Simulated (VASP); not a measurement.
# FeSi2 (P6mm) in VASP: single point with PBE

Aim: the single point of FeSi2 with PBE.

Program: VASP 6.6.1. These are calculated values, not measurements. Logs are shortened: lines on timing, memory, paths and dates and some standing lists are left out, and cuts for length are marked.

### 1 The cell of the first run

It takes space group P6mm (No. 183, hexagonal). Conventional cell: a = 2.935 Å, b = 2.935 Å, c = 6.082 Å, α = 90.00°, β = 90.00°, γ = 120.00°. Fe (site symmetry 6mm) has 2 Si at 2.23 to 2.26 Å within 2.9 Å. Si (site symmetry 6mm) has 1 Si at 1.60 Å within 2.1 Å. Si (site symmetry 6mm) has 1 Si at 1.60 Å within 2.1 Å.

### 2 Single point, PBE, collinear spin, ferromagnetic start

INCAR reads:

```
PREC     = Accurate       # precision mode
ENCUT    = 520            # plane-wave cutoff, eV
EDIFF    = 1E-6           # SCF threshold, eV
ISMEAR   = 0              # smearing method
SIGMA    = 0.1            # smearing width, eV
LREAL    = F              # projectors in reciprocal space
LASPH    = T              # aspherical terms in the spheres
NELM     = 150            # most SCF steps
ALGO     = Normal         # electronic algorithm
ISIF     = 2              # what is computed and relaxed
LWAVE    = F              # write WAVECAR
LCHARG   = T              # write CHGCAR
ISPIN    = 2              # spin polarisation
MAGMOM   = 4 0 0          # initial moments
LORBIT   = 11             # projections on sites
LMAXMIX  = 4              # l up to which the mixer works
GGA      = PE             # functional
LELF     = T              # ELF
LVHAR    = T            
NBANDS   = 19             # bands
```

KPOINTS reads:

```
Automatic mesh
0
Gamma
  6 6 4
```

POSCAR reads:

```
FeSi2
1.0
    2.9353144400      0.0000000000      0.0000000000
   -1.4676572200      2.5420568700      0.0000000000
    0.0000000000      0.0000000000      6.0819750000
Fe Si
1 2
Direct
    0.0000000000      0.0000000000      0.2998603100
    0.0000000000      0.0000000000      0.9337117300
    0.0000000000      0.0000000000      0.6707581000
```

Potentials or basis: VASP PAW PBE potentials, release 64 (Fe, Si).

Started as:

```
> cat potpaw_PBE.64/Fe/POTCAR potpaw_PBE.64/Si/POTCAR > POTCAR
> mpirun -np 1 vasp_std > vasp.out
```

OUTCAR:

```text
PREC = Accurate
   ENCUT = 520
   EDIFF = 1E-6
   ISMEAR = 0
   LREAL = F
   LASPH = T
   NELM = 150
   ISIF = 2
   ISPIN = 2
   LORBIT = 11
   GGA = PE

 ion  position               nearest neighbor table
   1  0.000  0.000  0.300-   2 2.23   3 2.26
   2  0.000  0.000  0.934-   3 1.60   1 2.23
   3  0.000  0.000  0.671-   2 1.60   1 2.26

  LATTYP: Found a hexagonal cell.
 ALAT       =     2.9353144400
 C/A-ratio  =     2.0720011857

  Lattice vectors:

 A1 = (   2.9353144400,   0.0000000000,   0.0000000000)
 A2 = (  -1.4676572200,   2.5420568700,   0.0000000000)
 A3 = (   0.0000000000,   0.0000000000,   6.0819750000)

Analysis of symmetry for initial positions (statically):
=====================================================================
 Subroutine PRICEL returns:
 Original cell was already a primitive cell.

 Routine SETGRP: Setting up the symmetry group for a
 hexagonal supercell.

 Subroutine GETGRP returns: Found 12 space group operations
 (whereof 12 operations were pure point group operations)
 out of a pool of 24 trial point group operations.

The static configuration has the point symmetry C_6v.

Analysis of symmetry for dynamics (positions and initial velocities):
=====================================================================
 Subroutine PRICEL returns:
 Original cell was already a primitive cell.

 Routine SETGRP: Setting up the symmetry group for a
 hexagonal supercell.

 Subroutine GETGRP returns: Found 12 space group operations
 (whereof 12 operations were pure point group operations)
 out of a pool of 24 trial point group operations.

The dynamic configuration has the point symmetry C_6v.

Analysis of structural, dynamic, and magnetic symmetry:
=====================================================================
 Subroutine PRICEL returns:
 Original cell was already a primitive cell.

 Routine SETGRP: Setting up the symmetry group for a
 hexagonal supercell.

 Subroutine GETGRP returns: Found 12 space group operations
 (whereof 12 operations were pure point group operations)
 out of a pool of 24 trial point group operations.

The overall configuration has the point symmetry C_6v.

 Subroutine INISYM returns: Found 12 space group operations
 (whereof 12 operations are pure point group operations),
 and found     1 'primitive' translations

----------------------------------------------------------------------------------------

                                     Primitive cell

  volume of cell :      45.3821

  direct lattice vectors                    reciprocal lattice vectors
     2.935314440  0.000000000  0.000000000     0.340679004  0.196691115  0.000000000
    -1.467657220  2.542056870  0.000000000     0.000000000  0.393382230  0.000000000
     0.000000000  0.000000000  6.081975000     0.000000000  0.000000000  0.164420275

  length of vectors
     2.935314440  2.935314437  6.081975000     0.393382230  0.393382230  0.164420275

  position of ions in fractional coordinates (direct lattice)
     0.000000000  0.000000000  0.299860310
     0.000000000  0.000000000  0.933711730
     0.000000000  0.000000000  0.670758100

  ion indices of the primitive-cell ions
   primitive index   ion index
                 1           1
                 2           2
                 3           3

----------------------------------------------------------------------------------------

 KPOINTS: Automatic mesh

Automatic generation of k-mesh.
 Grid dimensions read from file:
 generate k-points for:    6    6    4

 Generating k-lattice:

  Cartesian coordinates                     Fractional coordinates (reciprocal lattice)
     0.056779834  0.032781852  0.000000000     0.166666667  0.000000000  0.000000000
     0.000000000  0.065563705  0.000000000     0.000000000  0.166666667  0.000000000
     0.000000000  0.000000000  0.041105069     0.000000000  0.000000000  0.250000000

  Length of vectors
     0.065563705  0.065563705  0.041105069

  Shift w.r.t. Gamma in fractional coordinates (k-lattice)
     0.000000000  0.000000000  0.000000000

 Subroutine IBZKPT returns following result:
 ===========================================

 Found     21 irreducible k-points:

 Following reciprocal coordinates:
            Coordinates               Weight
  0.000000  0.000000  0.000000      1.000000
  0.166667  0.000000  0.000000      6.000000
  0.333333  0.000000  0.000000      6.000000
  0.500000  0.000000  0.000000      3.000000
  0.166667  0.166667  0.000000      6.000000
  0.333333  0.166667  0.000000     12.000000
[... 13 lines left out ...]
  0.333333  0.166667  0.500000     12.000000
  0.333333  0.333333  0.500000      2.000000
   k-points           NKPTS =     21   k-points in BZ     NKDIM =     21   number of bands    NBANDS=     19
   number of dos      NEDOS =    301   number of ions     NIONS =      3
   total plane-waves  NPLWV =  27648
   dimension x,y,z NGX =    24 NGY =   24 NGZ =   48
   dimension x,y,z NGXF=    48 NGYF=   48 NGZF=   96
   ions per type =               1   2
   NGX,Y,Z   is equivalent  to a cutoff of  13.59, 13.59, 13.12 a.u.
   NGXF,Y,Z  is equivalent  to a cutoff of  27.19, 27.19, 26.24 a.u.
 SYSTEM =  unknown system
   PREC   = accura    normal or accurate (medium, high low for compatibility)
   ISTART =      0    job   : 0-new  1-cont  2-samecut
   ICHARG =      2    charge: 1-file 2-atom 10-const
   ISPIN  =      2    spin polarized calculation?
   LNONCOLLINEAR =      F non collinear calculations
   LSORBIT =      F    spin-orbit coupling
   LASPH  =      T    aspherical Exc in radial PAW
   ENCUT  =  520.0 eV  38.22 Ry    6.18 a.u.   5.46  5.46 11.31*2*pi/ulx,y,z
   NELM   =    150;   NELMIN=  2; NELMDL= -5     # of ELM steps
   EDIFF  = 0.1E-05   stopping-criterion for ELM
   LREAL  =      F    real-space projection
   EDIFFG = 0.1E-04   stopping-criterion for IOM
   NSW    =      0    number of steps for IOM
   IBRION =     -1    ionic relax: 0-MD 1-quasi-New 2-CG
   NFREE  =      0    steps in history (QN), initial steepest desc. (CG)
   ISIF   =      2    stress and relaxation
   ISYM   =      2    0-nonsym 1-usesym 2-fastsym
   POTIM  = 0.5000    time-step for ionic-motion
   TEBEG  =    0.0;   TEEND  =   0.0 temperature during run
   PSTRESS=    0.0 pullay stress
   NELECT =      16.0000    total number of electrons
   NUPDOWN=      -1.0000    fix difference up-down
   EMIN   =  10.00;   EMAX   =-10.00  energy-range for DOS
   EFERMI =   0.00;   METHOD = LEGACY
   ISMEAR =     0;   SIGMA  =   0.10  broadening in eV -4-tet -1-fermi 0-gaus
   EFERMI_NEDOS =   21; number of points for ismear=-14 and -15
   IALGO  =     38    algorithm
   IMIX   =      4    mixing-type and parameters
     AMIX     =   0.40;   BMIX     =  1.00
     AMIX_MAG =   1.60;   BMIX_MAG =  1.00
  volume/ion in A,a.u.               =      15.13       102.08
  Fermi-wavevector in a.u.,A,eV,Ry     =   1.156520  2.185507 18.198330  1.337540
  Thomas-Fermi vector in A             =   2.293140
   LORBIT       =     11    0 simple, 1 ext, 2 COOP (PROOUT), +10 PAW based schemes
   GGA     = PE    functional components
   LHFCALC =     F    Hartree Fock is set to
   AEXX    =    0.0000 exact exchange contribution
   IVDW    =     0    specifies the selected vdW correction
   LEPSILON=     F    determine dielectric tensor
   LRPA    =     F    only Hartree local field effects (RPA)
 spin polarized calculation
 Gauss-broadening in eV      SIGMA  =   0.10
  energy-cutoff  :      520.00
  volume of cell :       45.38
 maximum number of plane-waves:      1259
 NGX is ok and might be reduce to    24
   NGX = 11   NGY = 11   NGZ = 23

 number of electron      16.0000002 magnetization       2.1700938

 Free energy of the ion-electron system (eV)
  ---------------------------------------------------
  ext. energy  EPLUGINS =         0.00000000
  ---------------------------------------------------
  free energy    TOTEN  =        -9.89644156 eV

  energy without entropy =       -9.88247066  energy(sigma->0) =       -9.88945611

 E-fermi :   7.0411     XC(G=0): -10.9830

 val. band max:        7.0381673538   @ k =   0.5000   0.0000   0.5000
 cond. band min:       7.0519283485   @ k =   0.1667   0.1667   0.2500
 fundamental gap:      0.0137609947
 Fermi energy:         7.0410708091

 spin component 1

 k-point     1 :       0.0000    0.0000    0.0000
  band No.  band energies     occupation
      1      -6.6457      1.00000
      2      -0.7093      1.00000
      3       0.9448      1.00000
      4       3.8377      1.00000
      5       5.0049      1.00000
      6       5.0049      1.00000
[... 11 lines left out ...]
     18      20.4153      0.00000
     19      20.4153      0.00000
[... 419 lines left out ...]
 k-point    21 :       0.3333    0.3333    0.5000
  band No.  band energies     occupation
      1      -1.7989      1.00000
      2       1.8785      1.00000
      3       1.8785      1.00000
      4       2.4709      1.00000
      5       4.5938      1.00000
      6       4.5938      1.00000
[... 11 lines left out ...]
     18      20.8250      0.00000
     19      20.8595      0.00000
 Fermi energy:         7.0410708091

 spin component 2

 k-point     1 :       0.0000    0.0000    0.0000
  band No.  band energies     occupation
      1      -6.6905      1.00000
      2      -0.8096      1.00000
      3       1.0692      1.00000
      4       4.9073      1.00000
      5       7.2403      0.00242
      6       7.2403      0.00242
[... 11 lines left out ...]
     18      20.5688      0.00000
     19      20.5688      0.00000
[... 419 lines left out ...]
 k-point    21 :       0.3333    0.3333    0.5000
  band No.  band energies     occupation
      1      -1.8170      1.00000
      2       1.8983      1.00000
      3       1.8983      1.00000
      4       2.9678      1.00000
      5       5.6445      1.00000
      6       5.6445      1.00000
[... 11 lines left out ...]
     18      20.7932      0.00000
     19      20.7935      0.00000

------------------------ aborting loop because EDIFF is reached ----------------------------------------

  FORCE on cell =-STRESS in cart. coord.  units (eV):
  Direction    XX          YY          ZZ          XY          YZ          ZX
  --------------------------------------------------------------------------------------
  -------------------------------------------------------------------------------------
  Total       -3.1384749     -3.1384749     51.1909892     -0.0000000     -0.0000000      0.0000000
  in kB     -110.8012642   -110.8012639   1807.2556059     -0.0000000     -0.0000000      0.0000000
  external PRESSURE =     528.5510259 kB  Pullay stress =       0.0000000 kB

 VOLUME and BASIS-vectors are now :
 -----------------------------------------------------------------------------
  energy-cutoff  :      520.00
  volume of cell :       45.38
      direct lattice vectors                 reciprocal lattice vectors
     2.935314440  0.000000000  0.000000000     0.340679004  0.196691115  0.000000000
    -1.467657220  2.542056870  0.000000000     0.000000000  0.393382230  0.000000000
     0.000000000  0.000000000  6.081975000     0.000000000  0.000000000  0.164420275

 POSITION                                       TOTAL-FORCE (eV/Angst)
 -----------------------------------------------------------------------------------
      0.00000      0.00000      1.82374         0.000000     -0.000000      0.247289
      0.00000      0.00000      5.67881        -0.000000      0.000000     29.807863
      0.00000      0.00000      4.07953         0.000000     -0.000000    -30.055152
 -----------------------------------------------------------------------------------
    total drift:                               -0.000000     -0.000000     -0.000296

  FREE ENERGIE OF THE ION-ELECTRON SYSTEM (eV)
  ---------------------------------------------------
  free  energy   TOTEN  =        -9.8964415569 eV

  energy  without entropy=       -9.8824706604  energy(sigma->0) =       -9.88945611

 total charge

# of ion       s       p       d       tot
------------------------------------------
    1        0.387   0.408   6.194   6.989
    2        0.928   1.092   0.000   2.021
    3        0.927   1.089   0.000   2.016
--------------------------------------------------
tot          2.242   2.589   6.194  11.026

 magnetization (x)

# of ion       s       p       d       tot
------------------------------------------
    1       -0.003  -0.003   2.338   2.332
    2       -0.008  -0.013   0.000  -0.020
    3       -0.007  -0.012   0.000  -0.019
--------------------------------------------------
tot         -0.018  -0.027   2.338   2.293
```

It took 33 s on 1 thread of AMD EPYC 9R45 (Zen 5), shared host; peak memory 0.17 GiB.

Results:

| Item | Value |
| --- | --- |
| Free energy | -9.8964 eV |
| Pressure | 52.9 GPa |
| Largest force | 30.055 eV/Å |
| Net moment | 2.17 μB per cell |
| Site moments | Fe +2.33; Si -0.02 μB |
| Valence electrons inside the program's atomic spheres | Fe 6.99; Si 2.02 |

Forces on the atoms (eV/Å):
```
Fe    0.000   0.000   0.247
Si    0.000   0.000  29.808
Si    0.000   0.000 -30.055
```

Stress tensor (GPa, compression positive):
```
-11.08   0.00   0.00
  0.00 -11.08   0.00
  0.00   0.00 180.73
```

Caveat: the k points lie up to 0.41 Å⁻¹ apart; forces of over 1 eV/Å act on the atoms, so gaps and moduli don't describe the material at rest.
